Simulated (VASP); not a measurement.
# MgS (Imm2) in VASP: single point with PBEsol

Aim: the single point of MgS with PBEsol.

All numbers are computed with VASP 6.6.1; they aren't measurements. Logs are shortened: lines on timing, memory, paths and dates and some standing lists are left out, and cuts for length are marked.

### 1 The cell of the first run

The structure is orthorhombic, space group Imm2 (No. 44). Conventional cell: a = 3.846 Å, b = 4.121 Å, c = 5.439 Å, α = 90.00°, β = 90.00°, γ = 90.00°. Mg (site symmetry mm2) has 4 S at 2.36 to 2.47 Å within 3.1 Å. S (site symmetry mm2) has 4 Mg at 2.36 to 2.47 Å within 3.1 Å.

### 2 Single point, PBEsol

The input, INCAR:

```
SYSTEM = MgS
PREC = Accurate
ENCUT = 600
EDIFF = 1E-6
ISMEAR = 0
SIGMA = 0.02
LREAL = .False.
LASPH = .True.
NELM = 120
ALGO = Normal
ISIF = 2
LWAVE = .False.
LCHARG = .True.
GGA = PS
LELF = .True.
LVHAR = .True.
NBANDS = 16
GGA_COMPAT = .False.
```

The input, KPOINTS:

```
regular mesh
0
Gamma
  6 4 6
  0 0 0
```

The input, POSCAR:

```
MgS
1.0
    3.8461425701      0.0000000000      0.0000000000
    0.0000000000      5.4392669708      0.0000000000
    0.0000000000      0.0000000000      4.1205378992
Mg S
2 2
Direct
    0.0000000000      0.0000000000      0.0000000000
    0.5000000000      0.5000000000      0.4999970000
    0.5000000000      0.2500000000      0.0000000000
    0.0000000000      0.7500000000      0.4999970000
```

Potentials or basis: VASP PAW PBE potentials, release 64 (Mg, S).

Run with:

```bash
cat potpaw_PBE.64/Mg/POTCAR potpaw_PBE.64/S/POTCAR > POTCAR
mpirun -np 1 vasp_std > vasp.out
```

OUTCAR:

```text
SYSTEM = MgS
   PREC = Accurate
   ENCUT = 600
   EDIFF = 1E-6
   ISMEAR = 0
   LREAL = .False.
   LASPH = .True.
   NELM = 120
   ISIF = 2
   GGA = PS

 ion  position               nearest neighbor table
   1  0.000  0.000  0.000-   3 2.36   3 2.36   4 2.47   4 2.47
   2  0.500  0.500  0.500-   4 2.36   4 2.36   3 2.47   3 2.47
   3  0.500  0.250  0.000-   1 2.36   1 2.36   2 2.47   2 2.47
   4  0.000  0.750  0.500-   2 2.36   2 2.36   1 2.47   1 2.47

  LATTYP: Found a simple orthorhombic cell.
 ALAT       =     3.8461425701
 B/A-ratio  =     1.0713429947
 C/A-ratio  =     1.4142135586

  Lattice vectors:

 A1 = (  -3.8461425701,   0.0000000000,   0.0000000000)
 A2 = (   0.0000000000,   0.0000000000,   4.1205378992)
 A3 = (   0.0000000000,   5.4392669708,   0.0000000000)

Analysis of symmetry for initial positions (statically):
=====================================================================
 Subroutine PRICEL returns following result:

  LATTYP: Found a body centered orthorhombic cell.
 ALAT       =     3.8461425702
 B/A-ratio  =     1.0713429947
 C/A-ratio  =     1.4142135585

  Lattice vectors:

 A1 = (   1.9230712851,   2.7196334854,   2.0602565880)
 A2 = (  -1.9230712850,   2.7196334854,  -2.0602565880)
 A3 = (  -1.9230712850,  -2.7196334854,   2.0602813112)

   2 primitive cells build up your supercell.

 Routine SETGRP: Setting up the symmetry group for a
 simple orthorhombic supercell.

 Subroutine GETGRP returns: Found  4 space group operations
 (whereof  4 operations were pure point group operations)
 out of a pool of  8 trial point group operations.

The static configuration has the point symmetry C_2v.

Analysis of symmetry for dynamics (positions and initial velocities):
=====================================================================
 Subroutine PRICEL returns following result:

  LATTYP: Found a body centered orthorhombic cell.
 ALAT       =     3.8461425702
 B/A-ratio  =     1.0713429947
 C/A-ratio  =     1.4142135585

  Lattice vectors:

 A1 = (   1.9230712851,   2.7196334854,   2.0602565880)
 A2 = (  -1.9230712850,   2.7196334854,  -2.0602565880)
 A3 = (  -1.9230712850,  -2.7196334854,   2.0602813112)

   2 primitive cells build up your supercell.

 Routine SETGRP: Setting up the symmetry group for a
 simple orthorhombic supercell.

 Subroutine GETGRP returns: Found  4 space group operations
 (whereof  4 operations were pure point group operations)
 out of a pool of  8 trial point group operations.

The dynamic configuration has the point symmetry C_2v.

 Subroutine INISYM returns: Found  4 space group operations
 (whereof  4 operations are pure point group operations),
 and found     2 'primitive' translations

----------------------------------------------------------------------------------------

                                     Primitive cell

  volume of cell :      43.1012

  direct lattice vectors                    reciprocal lattice vectors
     1.923071285  2.719633485  2.060256588     0.000001560  0.183848303  0.242686762
    -1.923071285  2.719633485 -2.060256588    -0.260000762  0.183848303  0.000000000
    -1.923071285 -2.719633485  2.060281311    -0.259999202  0.000000000  0.242686762

  length of vectors
     3.916537587  3.916537587  3.916550593     0.304461923  0.318434600  0.355663394

  position of ions in fractional coordinates (direct lattice)
     0.000000000  0.000000000  0.000000000
     0.249997000  0.750000000  0.499997000

  ion indices of the primitive-cell ions
   primitive index   ion index
                 1           1
                 2           4

----------------------------------------------------------------------------------------

 KPOINTS: regular mesh

Automatic generation of k-mesh.
 Grid dimensions read from file:
 generate k-points for:    6    4    6

 Generating k-lattice:

  Cartesian coordinates                     Fractional coordinates (reciprocal lattice)
     0.043333460  0.000000000  0.000000000     0.166666667  0.000000000  0.000000000
     0.000000000  0.045962076  0.000000000     0.000000000  0.250000000  0.000000000
     0.000000000  0.000000000  0.040447794     0.000000000  0.000000000  0.166666667

  Length of vectors
     0.043333460  0.045962076  0.040447794

  Shift w.r.t. Gamma in fractional coordinates (k-lattice)
     0.000000000  0.000000000  0.000000000

 Subroutine IBZKPT returns following result:
 ===========================================

 Found     48 irreducible k-points:

 Following reciprocal coordinates:
            Coordinates               Weight
  0.000000  0.000000  0.000000      1.000000
  0.166667  0.000000  0.000000      2.000000
  0.333333  0.000000  0.000000      2.000000
  0.500000  0.000000  0.000000      1.000000
  0.000000  0.250000  0.000000      2.000000
  0.166667  0.250000  0.000000      4.000000
[... 16 lines left out ...]
  0.333333  0.500000  0.166667      4.000000
  0.500000  0.500000  0.166667      2.000000
 [... further k-points ...]
   k-points           NKPTS =     48   k-points in BZ     NKDIM =     48   number of bands    NBANDS=     16
   number of dos      NEDOS =    301   number of ions     NIONS =      4
   total plane-waves  NPLWV =  55296
   dimension x,y,z NGX =    32 NGY =   48 NGZ =   36
   dimension x,y,z NGXF=    64 NGYF=   96 NGZF=   72
   ions per type =               2   2
   NGX,Y,Z   is equivalent  to a cutoff of  13.83, 14.67, 14.52 a.u.
   NGXF,Y,Z  is equivalent  to a cutoff of  27.66, 29.34, 29.05 a.u.
 SYSTEM =  MgS
   PREC   = accura    normal or accurate (medium, high low for compatibility)
   ISTART =      0    job   : 0-new  1-cont  2-samecut
   ICHARG =      2    charge: 1-file 2-atom 10-const
   ISPIN  =      1    spin polarized calculation?
   LNONCOLLINEAR =      F non collinear calculations
   LSORBIT =      F    spin-orbit coupling
   LASPH  =      T    aspherical Exc in radial PAW
   ENCUT  =  600.0 eV  44.10 Ry    6.64 a.u.   7.68 10.86  8.23*2*pi/ulx,y,z
   NELM   =    120;   NELMIN=  2; NELMDL= -5     # of ELM steps
   EDIFF  = 0.1E-05   stopping-criterion for ELM
   LREAL  =      F    real-space projection
   EDIFFG = 0.1E-04   stopping-criterion for IOM
   NSW    =      0    number of steps for IOM
   IBRION =     -1    ionic relax: 0-MD 1-quasi-New 2-CG
   NFREE  =      0    steps in history (QN), initial steepest desc. (CG)
   ISIF   =      2    stress and relaxation
   ISYM   =      2    0-nonsym 1-usesym 2-fastsym
   POTIM  = 0.5000    time-step for ionic-motion
   TEBEG  =    0.0;   TEEND  =   0.0 temperature during run
   PSTRESS=    0.0 pullay stress
   NELECT =      16.0000    total number of electrons
   NUPDOWN=      -1.0000    fix difference up-down
   EMIN   =  10.00;   EMAX   =-10.00  energy-range for DOS
   EFERMI =   0.00;   METHOD = LEGACY
   ISMEAR =     0;   SIGMA  =   0.02  broadening in eV -4-tet -1-fermi 0-gaus
   EFERMI_NEDOS =   21; number of points for ismear=-14 and -15
   IALGO  =     38    algorithm
   IMIX   =      4    mixing-type and parameters
     AMIX     =   0.40;   BMIX     =  1.00
     AMIX_MAG =   1.60;   BMIX_MAG =  1.00
  volume/ion in A,a.u.               =      21.55       145.43
  Fermi-wavevector in a.u.,A,eV,Ry     =   0.933845  1.764712 11.865192  0.872067
  Thomas-Fermi vector in A             =   2.060589
   LORBIT       =      0    0 simple, 1 ext, 2 COOP (PROOUT), +10 PAW based schemes
   GGA     = PS    functional components
   LHFCALC =     F    Hartree Fock is set to
   AEXX    =    0.0000 exact exchange contribution
   IVDW    =     0    specifies the selected vdW correction
   LEPSILON=     F    determine dielectric tensor
   LRPA    =     F    only Hartree local field effects (RPA)
 non-spin polarized calculation
 Gauss-broadening in eV      SIGMA  =   0.02
  energy-cutoff  :      600.00
  volume of cell :       86.20
 maximum number of plane-waves:      2895
 NGX is ok and might be reduce to    32

 number of electron      15.9999998 magnetization

 Free energy of the ion-electron system (eV)
  ---------------------------------------------------
  ext. energy  EPLUGINS =         0.00000000
  ---------------------------------------------------
  free energy    TOTEN  =       -17.72070660 eV

  energy without entropy =      -17.72070660  energy(sigma->0) =      -17.72070660

 E-fermi :   1.5154     XC(G=0):  -8.7762

 val. band max:        1.4202338151   @ k =   0.0000   0.0000   0.0000
 cond. band min:       4.8373154700   @ k =   0.0000   0.0000   0.0000
 fundamental gap:      3.4170816549
 Fermi energy:         1.5153771764

 k-point     1 :       0.0000    0.0000    0.0000
  band No.  band energies     occupation
      1     -10.1158      2.00000
      2      -9.0549      2.00000
      3      -1.5555      2.00000
      4      -0.1151      2.00000
      5       0.3574      2.00000
      6       1.2163      2.00000
[... 8 lines left out ...]
     15      11.9716      0.00000
     16      12.5181      0.00000

 k-point     2 :       0.1667    0.0000    0.0000
  band No.  band energies     occupation
      1      -9.9894      2.00000
      2      -9.0448      2.00000
      3      -1.3760      2.00000
      4      -0.2425      2.00000
      5       0.0144      2.00000
      6       0.6094      2.00000
[... 8 lines left out ...]
     15      10.8924      0.00000
     16      12.0594      0.00000

 k-point     3 :       0.3333    0.0000    0.0000
  band No.  band energies     occupation
      1      -9.6644      2.00000
      2      -9.0853      2.00000
      3      -1.1835      2.00000
      4      -0.7421      2.00000
      5      -0.6035      2.00000
      6       0.3578      2.00000
[... 8 lines left out ...]
     15      10.1394      0.00000
     16      10.5271      0.00000
[... 362 lines left out ...]
 k-point    23 :       0.3333    0.5000    0.1667
  band No.  band energies     occupation
      1      -9.3222      2.00000
      2      -9.3222      2.00000
      3      -1.5176      2.00000
      4      -1.5176      2.00000
      5       0.0921      2.00000
      6       0.0921      2.00000
[... 8 lines left out ...]
     15      10.0914      0.00000
     16      10.0914      0.00000

 k-point    24 :       0.5000    0.5000    0.1667
  band No.  band energies     occupation
      1      -9.2296      2.00000
      2      -9.2296      2.00000
      3      -1.8527      2.00000
      4      -1.8527      2.00000
      5       0.3368      2.00000
      6       0.3368      2.00000
[... 8 lines left out ...]
     15      10.3844      0.00000
     16      10.3844      0.00000

 [... further k-points ...]
[... 5 lines left out ...]
  --------------------------------------------------------------------------------------
  -------------------------------------------------------------------------------------
  Total        3.8779432      1.8449430     -0.6391264      0.0000000      0.0000000      0.0000000
  in kB       72.0762797     34.2905047    -11.8789395      0.0000000      0.0000000      0.0000000
  external PRESSURE =      31.4959483 kB  Pullay stress =       0.0000000 kB

 VOLUME and BASIS-vectors are now :
 -----------------------------------------------------------------------------
  energy-cutoff  :      600.00
  volume of cell :       86.20
      direct lattice vectors                 reciprocal lattice vectors
     3.846142570  0.000000000  0.000000000     0.260000762  0.000000000  0.000000000
     0.000000000  5.439266971  0.000000000     0.000000000  0.183848303  0.000000000
     0.000000000  0.000000000  4.120537899     0.000000000  0.000000000  0.242686762

 POSITION                                       TOTAL-FORCE (eV/Angst)
 -----------------------------------------------------------------------------------
      0.00000      0.00000      0.00000         0.000000     -0.540343     -0.000000
      1.92307      2.71963      2.06026         0.000000     -0.540343     -0.000000
      1.92307      1.35982      0.00000        -0.000000      0.540343     -0.000000
      0.00000      4.07945      2.06026        -0.000000      0.540343      0.000000
 -----------------------------------------------------------------------------------
    total drift:                                0.000000     -0.000240      0.007066

  FREE ENERGIE OF THE ION-ELECTRON SYSTEM (eV)
  ---------------------------------------------------
  free  energy   TOTEN  =       -17.7207065962 eV

  energy  without entropy=      -17.7207065962  energy(sigma->0) =      -17.72070660
```

It took 86 s on 1 thread of Intel Xeon (Emerald Rapids), shared host; peak memory 0.26 GiB.

What came out:

```
Free energy            : -17.7207 eV
Pressure               : 3.1 GPa
Largest force          : 0.540 eV/Å
Band gap on the k mesh : 3.42 eV
```

Forces on the atoms (eV/Å):
```
Mg   0.000 -0.540  0.000
Mg   0.000 -0.540  0.000
S    0.000  0.540  0.000
S    0.000  0.540  0.000
```

Caveat: the stress differs along the axes, from -1 to 7 GPa; the PAW data sets were made with another functional, which shifts forces and pressure a little.
